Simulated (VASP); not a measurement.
# LiH17O9 in VASP: notebook

LiH17O9 is run at these levels: PBE+D3(BJ); tasks: single point.

Program: VASP 6.6.1. These are calculated values, not measurements. Logs are shortened: lines on timing, memory, paths and dates and some standing lists are left out, and cuts for length are marked.

## Step 1: The cell of the first run

The cell holds a disordered packing, 27 atoms: a = 6.346 Å, b = 6.346 Å, c = 6.346 Å, α = 90.00°, β = 90.00°, γ = 90.00°.

## Step 2: Single point, PBE+D3(BJ)

INCAR reads:

```
SYSTEM = LiH17O9
  PREC = Accurate
  ENCUT = 650
  EDIFF = 1E-6
  ISMEAR = -1
  SIGMA = 0.05
  LREAL = .False.
  LASPH = .True.
  NELM = 120
  ALGO = Normal
  ISIF = 2
  LWAVE = .False.
  LCHARG = .False.
  GGA = PE
  IVDW = 12
  NBANDS = 56
  GGA_COMPAT = .False.
```

KPOINTS reads:

```
regular mesh
0
Gamma
  1 1 1
  0 0 0
```

POSCAR reads:

```
LiH17O9
1.0
    6.3462950000      0.0000000000      0.0000000000
    0.0000000000      6.3462950000      0.0000000000
    0.0000000000      0.0000000000      6.3462950000
O H Li
9 17 1
Direct
    0.5401104109      0.7379896459      0.5253458908
    0.6567769068      0.2872227024      0.5348632549
    0.5136382724      0.8669310204      0.9641531004
    0.3647482508      0.5094941222      0.1499457558
   -0.0356586008      0.5036797060      0.7319861431
    1.0116611346      0.0899737563      0.1064873284
    0.8341402346      0.6489928376      1.1109474110
    0.1562328886      0.9401075746      0.5337444919
    0.4254135681      0.2541640437      0.8325014831
    0.4006589672      0.7865691715      0.5570179136
    0.6103246067      0.7313085824      0.6575805253
    0.5505101796      0.2608608645      0.7060497503
    0.7341763974      0.1759294202      0.4790354057
    0.4531147701      1.0003159324      0.9286520718
    0.4112163081      0.7935968939      1.0478397238
    0.2728363557      0.4290850016      0.2466636045
    0.4167470942      0.4217736490      0.0374234100
    0.0858768778      0.5652589424      0.6533891034
   -0.1426501604      0.4727325156      0.6332040978
    0.9344822452      0.2158582291      0.0645258375
    0.9258945574     -0.0260939651      0.0424342077
    0.7107296462      0.7412198771      1.0695059086
    0.8981460837      0.5894935549      0.9863865452
    0.1090084845      0.9567944761      0.3898495106
    0.0293714679      0.9104209622      0.6339604446
    0.2748217661      0.2717018355      0.7784384432
    0.5860899942      0.4923029894      0.3460286671
```

Potentials or basis: VASP PAW PBE potentials, release 64 (O, H, Li_sv).

Run with:

```sh
> cat potpaw_PBE.64/O/POTCAR potpaw_PBE.64/H/POTCAR potpaw_PBE.64/Li_sv/POTCAR > POTCAR
> mpirun -np 1 vasp_gam > vasp.out
```

OUTCAR:

```text
SYSTEM = LiH17O9
   PREC = Accurate
   ENCUT = 650
   EDIFF = 1E-6
   ISMEAR = -1
   LREAL = .False.
   LASPH = .True.
   NELM = 120
   ISIF = 2
   GGA = PE
   IVDW = 12
 IVDW          = 12

 ion  position               nearest neighbor table
   1  0.540  0.738  0.525-  11 0.95  10 0.96  27 1.95
   2  0.657  0.287  0.535-  13 0.93  12 1.29  27 1.83
   3  0.514  0.867  0.964-  14 0.96  15 0.96
   4  0.365  0.509  0.150-  17 0.96  16 0.99  27 1.88
   5  0.964  0.504  0.732-  19 0.94  18 1.00
   6  0.012  0.090  0.106-  20 0.97  21 1.00
   7  0.834  0.649  0.111-  23 0.97  22 1.01
   8  0.156  0.940  0.534-  24 0.97  25 1.04
   9  0.425  0.254  0.833-  26 1.02  12 1.13
  10  0.401  0.787  0.557-   1 0.96
  11  0.610  0.731  0.658-   1 0.95
  12  0.551  0.261  0.706-   9 1.13   2 1.29
  13  0.734  0.176  0.479-   2 0.93
  14  0.453  0.000  0.929-   3 0.96
  15  0.411  0.794  0.048-   3 0.96
  16  0.273  0.429  0.247-   4 0.99
  17  0.417  0.422  0.037-   4 0.96
  18  0.086  0.565  0.653-   5 1.00
  19  0.857  0.473  0.633-   5 0.94
  20  0.934  0.216  0.065-   6 0.97
  21  0.926  0.974  0.042-   6 1.00
  22  0.711  0.741  0.070-   7 1.01
  23  0.898  0.589  0.986-   7 0.97
  24  0.109  0.957  0.390-   8 0.97
  25  0.029  0.910  0.634-   8 1.04
  26  0.275  0.272  0.778-   9 1.02
  27  0.586  0.492  0.346-   2 1.83   4 1.88   1 1.95

  LATTYP: Found a simple cubic cell.
 ALAT       =     6.3462950000

  Lattice vectors:

 A1 = (   6.3462950000,   0.0000000000,   0.0000000000)
 A2 = (   0.0000000000,   6.3462950000,   0.0000000000)
 A3 = (   0.0000000000,   0.0000000000,   6.3462950000)

Analysis of symmetry for initial positions (statically):
=====================================================================
 Subroutine PRICEL returns:
 Original cell was already a primitive cell.

 Routine SETGRP: Setting up the symmetry group for a
 simple cubic supercell.

 Subroutine GETGRP returns: Found  1 space group operations
 (whereof  1 operations were pure point group operations)
 out of a pool of 48 trial point group operations.

The static configuration has the point symmetry C_1 .

Analysis of symmetry for dynamics (positions and initial velocities):
=====================================================================
 Subroutine PRICEL returns:
 Original cell was already a primitive cell.

 Routine SETGRP: Setting up the symmetry group for a
 simple cubic supercell.

 Subroutine GETGRP returns: Found  1 space group operations
[... 134 lines left out ...]
   NFREE  =      0    steps in history (QN), initial steepest desc. (CG)
   ISIF   =      2    stress and relaxation
   ISYM   =      2    0-nonsym 1-usesym 2-fastsym
   POTIM  = 0.5000    time-step for ionic-motion
   TEBEG  =    0.0;   TEEND  =   0.0 temperature during run
   PSTRESS=    0.0 pullay stress
   NELECT =      74.0000    total number of electrons
   NUPDOWN=      -1.0000    fix difference up-down
   EMIN   =  10.00;   EMAX   =-10.00  energy-range for DOS
   EFERMI =   0.00;   METHOD = LEGACY
   ISMEAR =    -1;   SIGMA  =   0.05  broadening in eV -4-tet -1-fermi 0-gaus
   EFERMI_NEDOS =   21; number of points for ismear=-14 and -15
   IALGO  =     38    algorithm
   IMIX   =      4    mixing-type and parameters
     AMIX     =   0.40;   BMIX     =  1.00
     AMIX_MAG =   1.60;   BMIX_MAG =  1.00
  volume/ion in A,a.u.               =       9.47        63.88
  Fermi-wavevector in a.u.,A,eV,Ry     =   1.083008  2.046589 15.958370  1.172907
  Thomas-Fermi vector in A             =   2.219064
   LORBIT       =      0    0 simple, 1 ext, 2 COOP (PROOUT), +10 PAW based schemes
   GGA     = PE    functional components
   LHFCALC =     F    Hartree Fock is set to
   AEXX    =    0.0000 exact exchange contribution
   IVDW    =    12    specifies the selected vdW correction
   LEPSILON=     F    determine dielectric tensor
   LRPA    =     F    only Hartree local field effects (RPA)
 non-spin polarized calculation
  energy-cutoff  :      650.00
  volume of cell :      255.60
 maximum number of plane-waves:      4886
 NGX is ok and might be reduce to    54

 number of electron      74.0000002 magnetization

 Free energy of the ion-electron system (eV)
  ---------------------------------------------------
  ext. energy  EPLUGINS =         0.00000000
  ---------------------------------------------------
  free energy    TOTEN  =      -130.64669324 eV

  energy without entropy =     -130.64669324  energy(sigma->0) =     -130.64669324

 E-fermi :  -1.1769     XC(G=0):  -7.1593

 val. band max:       -2.4963328357   @ k =   0.0000   0.0000   0.0000
 cond. band min:       1.0677269928   @ k =   0.0000   0.0000   0.0000
 fundamental gap:      3.5640598285
 Fermi energy:        -1.1768925308

 k-point     1 :       0.0000    0.0000    0.0000
  band No.  band energies     occupation
      1     -44.8655      2.00000
      2     -22.2845      2.00000
      3     -22.1584      2.00000
      4     -21.9654      2.00000
      5     -21.8335      2.00000
      6     -21.7346      2.00000
[... 41 lines left out ...]
     48       7.2735      0.00000
     49       7.6463      0.00000
 [bands above 49 left out]

------------------------ aborting loop because EDIFF is reached ----------------------------------------

 Edisp (eV)   -1.10076

 E8    (eV) :    -0.2453

  FORCE on cell =-STRESS in cart. coord.  units (eV):
  Direction    XX          YY          ZZ          XY          YZ          ZX
  --------------------------------------------------------------------------------------
  -------------------------------------------------------------------------------------
  Total      -0.85919     3.46362     3.01727    -2.30092     2.75677     2.59873
  in kB      -5.38566    21.71102    18.91318   -14.42285    17.28027    16.28962
  external pressure =       11.75 kB  Pullay stress =        0.00 kB

 VOLUME and BASIS-vectors are now :
 -----------------------------------------------------------------------------
  energy-cutoff  :      650.00
  volume of cell :      255.60
      direct lattice vectors                 reciprocal lattice vectors
     6.346295000  0.000000000  0.000000000     0.157572253  0.000000000  0.000000000
     0.000000000  6.346295000  0.000000000     0.000000000  0.157572253  0.000000000
     0.000000000  0.000000000  6.346295000     0.000000000  0.000000000  0.157572253

 POSITION                                       TOTAL-FORCE (eV/Angst)
 -----------------------------------------------------------------------------------
      3.42770      4.68350      3.33400         0.693355     -0.753016     -1.293594
      4.16810      1.82280      3.39440        -0.390738      2.040789      0.357357
      3.25970      5.50180      6.11880         0.933881     -1.262286      0.141544
      2.31480      3.23340      0.95160        -0.959891      1.082646      2.442804
      6.12000      3.19650      4.64540         3.007385      1.260973      1.033772
      0.07401      0.57100      0.67580        -0.715183     -0.670954     -0.525704
[... 19 lines left out ...]
      1.74410      1.72430      4.94020         2.083059     -0.367507      0.357837
      3.71950      3.12430      2.19600         0.592616      0.517546      0.146163
 -----------------------------------------------------------------------------------
    total drift:                               -0.000684      0.001427      0.003992

  FREE ENERGIE OF THE ION-ELECTRON SYSTEM (eV)
  ---------------------------------------------------
  free  energy   TOTEN  =      -131.7474551156 eV

  energy  without entropy=     -131.7474551156  energy(sigma->0) =     -131.74745512
```

It took 40 s on 1 thread of Intel Xeon 8481C, shared host; peak memory 0.36 GiB.

What came out:

- Free energy: -131.7475 eV
- Pressure: 1.2 GPa
- Largest force: 3.421 eV/Å
- Dispersion energy per atom: -0.041 eV

Forces on the atoms (eV/Å):
```
O    0.693 -0.753 -1.294
O   -0.391  2.041  0.357
O    0.934 -1.262  0.142
O   -0.960  1.083  2.443
O    3.007  1.261  1.034
O   -0.715 -0.671 -0.526
O   -0.855  0.600  1.427
O   -1.368 -0.743  2.464
O   -1.550  0.299  0.295
H   -1.054  0.796  0.092
H    0.273  0.059  1.134
H   -0.893 -0.047 -0.537
H    1.012 -1.872 -0.631
H   -0.409  2.094 -0.595
H   -0.628 -0.631  0.415
H    0.246  0.142 -1.044
H   -0.043 -1.699 -1.715
H   -0.922 -0.367  0.545
H   -1.802 -1.254 -1.550
H    0.143  0.054  0.038
H    0.646  0.542  0.769
H    0.766 -0.466 -0.268
H   -0.013 -0.105 -0.924
H   -0.713  0.150 -0.470
H    1.918  0.599 -2.106
H    2.083 -0.368  0.358
Li   0.593  0.518  0.146
```

Stress tensor (GPa, compression positive):
```
-0.54 -1.44  1.63
-1.44  2.17  1.73
 1.63  1.73  1.89
```

Caveat: the k points lie up to 0.99 Å⁻¹ apart, too coarse for converged energies, forces and pressures; the atoms stand as in a frame of molecular dynamics.

(Part 1 of 2 ends here.)
